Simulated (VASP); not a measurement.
# H14SO6 in VASP: notebook

The runs below take H14SO6 through single point, with PBE+D3(BJ).

Everything below comes from runs of VASP 6.6.1. Logs are shortened: lines on timing, memory, paths and dates and some standing lists are left out, and cuts for length are marked.

## (1) The cell of the first run

The cell holds a disordered packing, 21 atoms: a = 6.415 Å, b = 6.415 Å, c = 6.415 Å, α = 90.00°, β = 90.00°, γ = 90.00°.

## (2) Single point, PBE+D3(BJ)

The input, INCAR:

```
SYSTEM = H14SO6
PREC = Accurate
ENCUT = 520
EDIFF = 1E-6
ISMEAR = -1
SIGMA = 0.02
LREAL = .False.
LASPH = .True.
NELM = 120
ALGO = Normal
ISIF = 2
LWAVE = .False.
LCHARG = .False.
GGA = PE
IVDW = 12
NBANDS = 44
GGA_COMPAT = .False.
```

The input, KPOINTS:

```
regular mesh
0
Gamma
  1 1 1
  0 0 0
```

The input, POSCAR:

```
H14SO6
1.0
    6.4150690000      0.0000000000      0.0000000000
    0.0000000000      6.4150690000      0.0000000000
    0.0000000000      0.0000000000      6.4150690000
O H S
6 14 1
Direct
    0.9094056510      0.0146997639      0.4972822584
    0.3695673421      0.9203174588      0.9591167297
    0.6756747277      0.6993221741      0.7031413068
    0.9080182926      0.4142901659     -0.0305374736
    0.0841144499      0.7140375263      0.2346038679
    0.2030843316      0.4970796105      0.6842171144
    1.0152034218      0.0667646755      0.5830023029
    0.9812832878     -0.0688535073      0.3891150664
    0.4730112802      0.8638254709      0.8630772327
    0.4552562100      0.9796621050      1.0721474703
    0.6715594174      0.6266027692      0.5676478304
    0.7222525588      0.8425318574      0.6677402846
    0.8395233161      0.5398694854     -0.0940909599
    0.9839021217      0.4514838422      0.0882921135
    0.1819154244      0.8134129189      0.1596553365
    0.1402634952      0.6860409452      0.3680085125
    0.2186726285      0.6372963408      0.7295011168
    0.1249869643      0.4231131419      0.7915581267
    0.6193074463      0.1561323814      0.4302837584
    0.3399184015      0.2414938951      0.5187005783
    0.4584829875      0.2477136255      0.3383283952
```

Potentials or basis: VASP PAW PBE potentials, release 64 (O, H, S).

On the command line:

```
$ cat potpaw_PBE.64/O/POTCAR potpaw_PBE.64/H/POTCAR potpaw_PBE.64/S/POTCAR > POTCAR
$ mpirun -np 1 vasp_gam > vasp.out
```

OUTCAR:

```text
SYSTEM = H14SO6
   PREC = Accurate
   ENCUT = 520
   EDIFF = 1E-6
   ISMEAR = -1
   LREAL = .False.
   LASPH = .True.
   NELM = 120
   ISIF = 2
   GGA = PE
   IVDW = 12
 IVDW          = 12

 ion  position               nearest neighbor table
   1  0.909  0.015  0.497-   7 0.94   8 0.99
   2  0.370  0.920  0.959-   9 0.98  10 0.99
   3  0.676  0.699  0.703-  11 0.99  12 0.99
   4  0.908  0.414  0.969-  14 0.94  13 1.00
   5  0.084  0.714  0.235-  16 0.95  15 1.02
   6  0.203  0.497  0.684-  17 0.95  18 0.97
   7  0.015  0.067  0.583-   1 0.94
   8  0.981  0.931  0.389-   1 0.99
   9  0.473  0.864  0.863-   2 0.98
  10  0.455  0.980  0.072-   2 0.99
  11  0.672  0.627  0.568-   3 0.99
  12  0.722  0.843  0.668-   3 0.99
  13  0.840  0.540  0.906-   4 1.00
  14  0.984  0.451  0.088-   4 0.94
  15  0.182  0.813  0.160-   5 1.02
  16  0.140  0.686  0.368-   5 0.95
  17  0.219  0.637  0.730-   6 0.95
  18  0.125  0.423  0.792-   6 0.97
  19  0.619  0.156  0.430-  21 1.33
  20  0.340  0.241  0.519-  21 1.39
  21  0.458  0.248  0.338-  19 1.33  20 1.39

  LATTYP: Found a simple cubic cell.
 ALAT       =     6.4150690000

  Lattice vectors:

 A1 = (   6.4150690000,   0.0000000000,   0.0000000000)
 A2 = (   0.0000000000,   6.4150690000,   0.0000000000)
 A3 = (   0.0000000000,   0.0000000000,   6.4150690000)

Analysis of symmetry for initial positions (statically):
=====================================================================
 Subroutine PRICEL returns:
 Original cell was already a primitive cell.

 Routine SETGRP: Setting up the symmetry group for a
 simple cubic supercell.

 Subroutine GETGRP returns: Found  1 space group operations
 (whereof  1 operations were pure point group operations)
 out of a pool of 48 trial point group operations.

The static configuration has the point symmetry C_1 .

Analysis of symmetry for dynamics (positions and initial velocities):
=====================================================================
 Subroutine PRICEL returns:
 Original cell was already a primitive cell.

 Routine SETGRP: Setting up the symmetry group for a
 simple cubic supercell.

 Subroutine GETGRP returns: Found  1 space group operations
 (whereof  1 operations were pure point group operations)
 out of a pool of 48 trial point group operations.

The dynamic configuration has the point symmetry C_1 .

 Subroutine INISYM returns: Found  1 space group operations
 (whereof  1 operations are pure point group operations),
 and found     1 'primitive' translations

----------------------------------------------------------------------------------------

                                     Primitive cell

  volume of cell :     264.0000

  direct lattice vectors                    reciprocal lattice vectors
     6.415069000  0.000000000  0.000000000     0.155882969  0.000000000  0.000000000
     0.000000000  6.415069000  0.000000000     0.000000000  0.155882969  0.000000000
     0.000000000  0.000000000  6.415069000     0.000000000  0.000000000  0.155882969

  length of vectors
     6.415069000  6.415069000  6.415069000     0.155882969  0.155882969  0.155882969

  position of ions in fractional coordinates (direct lattice)
     0.909405651  0.014699764  0.497282258
     0.369567342  0.920317459  0.959116730
     0.675674728  0.699322174  0.703141307
     0.908018293  0.414290166  0.969462526
     0.084114450  0.714037526  0.234603868
     0.203084332  0.497079611  0.684217114
[... 13 lines left out ...]
     0.339918402  0.241493895  0.518700578
     0.458482987  0.247713625  0.338328395

  ion indices of the primitive-cell ions
   primitive index   ion index
                 1           1
                 2           2
                 3           3
                 4           4
                 5           5
                 6           6
[... 13 lines left out ...]
                20          20
                21          21

----------------------------------------------------------------------------------------

 KPOINTS: regular mesh

Automatic generation of k-mesh.
 Grid dimensions read from file:
 generate k-points for:    1    1    1

 Generating k-lattice:

  Cartesian coordinates                     Fractional coordinates (reciprocal lattice)
     0.155882969  0.000000000  0.000000000     1.000000000  0.000000000  0.000000000
     0.000000000  0.155882969  0.000000000     0.000000000  1.000000000  0.000000000
     0.000000000  0.000000000  0.155882969     0.000000000  0.000000000  1.000000000

  Length of vectors
     0.155882969  0.155882969  0.155882969

  Shift w.r.t. Gamma in fractional coordinates (k-lattice)
     0.000000000  0.000000000  0.000000000

 Subroutine IBZKPT returns following result:
 ===========================================

 Found      1 irreducible k-points:

 Following reciprocal coordinates:
            Coordinates               Weight
  0.000000  0.000000  0.000000      1.000000
   k-points           NKPTS =      1   k-points in BZ     NKDIM =      1   number of bands    NBANDS=     44
   number of dos      NEDOS =    301   number of ions     NIONS =     21
   total plane-waves  NPLWV = 110592
   dimension x,y,z NGX =    48 NGY =   48 NGZ =   48
   dimension x,y,z NGXF=    96 NGYF=   96 NGZF=   96
   ions per type =               6  14   1
   NGX,Y,Z   is equivalent  to a cutoff of  12.44, 12.44, 12.44 a.u.
   NGXF,Y,Z  is equivalent  to a cutoff of  24.88, 24.88, 24.88 a.u.
 SYSTEM =  H14SO6
   PREC   = accura    normal or accurate (medium, high low for compatibility)
   ISTART =      0    job   : 0-new  1-cont  2-samecut
   ICHARG =      2    charge: 1-file 2-atom 10-const
   ISPIN  =      1    spin polarized calculation?
   LNONCOLLINEAR =      F non collinear calculations
   LSORBIT =      F    spin-orbit coupling
   LASPH  =      T    aspherical Exc in radial PAW
   ENCUT  =  520.0 eV  38.22 Ry    6.18 a.u.  11.93 11.93 11.93*2*pi/ulx,y,z
   NELM   =    120;   NELMIN=  2; NELMDL= -5     # of ELM steps
   EDIFF  = 0.1E-05   stopping-criterion for ELM
   LREAL  =      F    real-space projection
   EDIFFG = 0.1E-04   stopping-criterion for IOM
   NSW    =      0    number of steps for IOM
   IBRION =     -1    ionic relax: 0-MD 1-quasi-New 2-CG
   NFREE  =      0    steps in history (QN), initial steepest desc. (CG)
   ISIF   =      2    stress and relaxation
   ISYM   =      2    0-nonsym 1-usesym 2-fastsym
   POTIM  = 0.5000    time-step for ionic-motion
   TEBEG  =    0.0;   TEEND  =   0.0 temperature during run
   PSTRESS=    0.0 pullay stress
   NELECT =      56.0000    total number of electrons
   NUPDOWN=      -1.0000    fix difference up-down
   EMIN   =  10.00;   EMAX   =-10.00  energy-range for DOS
   EFERMI =   0.00;   METHOD = LEGACY
   ISMEAR =    -1;   SIGMA  =   0.02  broadening in eV -4-tet -1-fermi 0-gaus
   EFERMI_NEDOS =   21; number of points for ismear=-14 and -15
   IALGO  =     38    algorithm
   IMIX   =      4    mixing-type and parameters
     AMIX     =   0.40;   BMIX     =  1.00
     AMIX_MAG =   1.60;   BMIX_MAG =  1.00
  volume/ion in A,a.u.               =      12.57        84.84
  Fermi-wavevector in a.u.,A,eV,Ry     =   0.976344  1.845023 12.969720  0.953248
  Thomas-Fermi vector in A             =   2.106955
   LORBIT       =      0    0 simple, 1 ext, 2 COOP (PROOUT), +10 PAW based schemes
   GGA     = PE    functional components
   LHFCALC =     F    Hartree Fock is set to
   AEXX    =    0.0000 exact exchange contribution
   IVDW    =    12    specifies the selected vdW correction
   LEPSILON=     F    determine dielectric tensor
   LRPA    =     F    only Hartree local field effects (RPA)
 non-spin polarized calculation
  energy-cutoff  :      520.00
  volume of cell :      264.00
 maximum number of plane-waves:      3562
 NGX is ok and might be reduce to    48
   NGX = 23   NGY = 23   NGZ = 23

 number of electron      56.0000008 magnetization

 Free energy of the ion-electron system (eV)
  ---------------------------------------------------
  ext. energy  EPLUGINS =         0.00000000
  ---------------------------------------------------
  free energy    TOTEN  =       -98.14172110 eV

  energy without entropy =      -98.14172110  energy(sigma->0) =      -98.14172110

 E-fermi :  -2.7455     XC(G=0):  -6.2769

 val. band max:       -3.2546442690   @ k =   0.0000   0.0000   0.0000
 cond. band min:       0.6488594356   @ k =   0.0000   0.0000   0.0000
 fundamental gap:      3.9035037045
 Fermi energy:        -2.7454705922

 k-point     1 :       0.0000    0.0000    0.0000
  band No.  band energies     occupation
      1     -22.9951      2.00000
      2     -22.5835      2.00000
      3     -22.5607      2.00000
      4     -22.2811      2.00000
      5     -22.0920      2.00000
      6     -21.6430      2.00000
[... 32 lines left out ...]
     39       6.1322      0.00000
     40       6.5702      0.00000
 [bands above 40 left out]

------------------------ aborting loop because EDIFF is reached ----------------------------------------

 Edisp (eV)   -0.69050

 E8    (eV) :    -0.1517

  FORCE on cell =-STRESS in cart. coord.  units (eV):
  Direction    XX          YY          ZZ          XY          YZ          ZX
  --------------------------------------------------------------------------------------
  -------------------------------------------------------------------------------------
  Total       2.04427    -0.34211     1.89081     0.49581     2.23245     1.92606
  in kB      12.40639    -2.07621    11.47507     3.00901    13.54840    11.68896
  external pressure =        7.27 kB  Pullay stress =        0.00 kB

 VOLUME and BASIS-vectors are now :
 -----------------------------------------------------------------------------
  energy-cutoff  :      520.00
  volume of cell :      264.00
      direct lattice vectors                 reciprocal lattice vectors
     6.415069000  0.000000000  0.000000000     0.155882969  0.000000000  0.000000000
     0.000000000  6.415069000  0.000000000     0.000000000  0.155882969  0.000000000
     0.000000000  0.000000000  6.415069000     0.000000000  0.000000000  0.155882969

 POSITION                                       TOTAL-FORCE (eV/Angst)
 -----------------------------------------------------------------------------------
      5.83390      0.09430      3.19010        -1.363529     -0.707992     -1.047467
      2.37080      5.90390      6.15280         0.132087      0.303649      0.377226
      4.33450      4.48620      4.51070        -0.117379      0.463326     -0.242406
      5.82500      2.65770      6.21917        -1.531490     -0.643083     -2.348812
      0.53960      4.58060      1.50500        -0.111413      1.551124     -1.608309
      1.30280      3.18880      4.38930         0.431757     -0.807852     -1.365367
[... 13 lines left out ...]
      2.18060      1.54920      3.32750         0.508486      0.188427     -0.714296
      2.94120      1.58910      2.17040        -0.846836      0.226769      0.339983
 -----------------------------------------------------------------------------------
    total drift:                                0.000372      0.000630      0.000021

  FREE ENERGIE OF THE ION-ELECTRON SYSTEM (eV)
  ---------------------------------------------------
  free  energy   TOTEN  =       -98.8322206216 eV

  energy  without entropy=      -98.8322206216  energy(sigma->0) =      -98.83222062
```

It took 14 s on 1 thread of Intel Xeon 8481C, shared host; peak memory 0.31 GiB.

What came out:

```yaml
Free_energy: -98.8322 eV
Pressure: 0.7 GPa
Largest_force: 2.877 eV/Å
Dispersion_energy_per_atom: -0.033 eV
```

Forces in eV/Å, atoms in the order of the input:
```
O   -1.364 -0.708 -1.047
O    0.132  0.304  0.377
O   -0.117  0.463 -0.242
O   -1.531 -0.643 -2.349
O   -0.111  1.551 -1.608
O    0.432 -0.808 -1.365
H    1.417  0.904  1.291
H   -0.365 -0.096 -0.039
H    0.008 -0.584 -0.171
H   -0.391  0.232 -0.134
H   -0.109  0.161  0.535
H    0.444 -0.565 -0.316
H    0.404 -0.730  0.588
H    0.845  1.141  1.721
H   -0.407 -1.138  0.254
H    0.888 -0.688  1.382
H    0.155  0.820  0.711
H   -0.685  0.219  0.552
H    0.694 -0.251  0.235
H    0.508  0.188 -0.714
S   -0.847  0.227  0.340
```

Caveat: the k points lie up to 0.98 Å⁻¹ apart, too coarse for converged energies, forces and pressures.

[end of part 1 of 2]
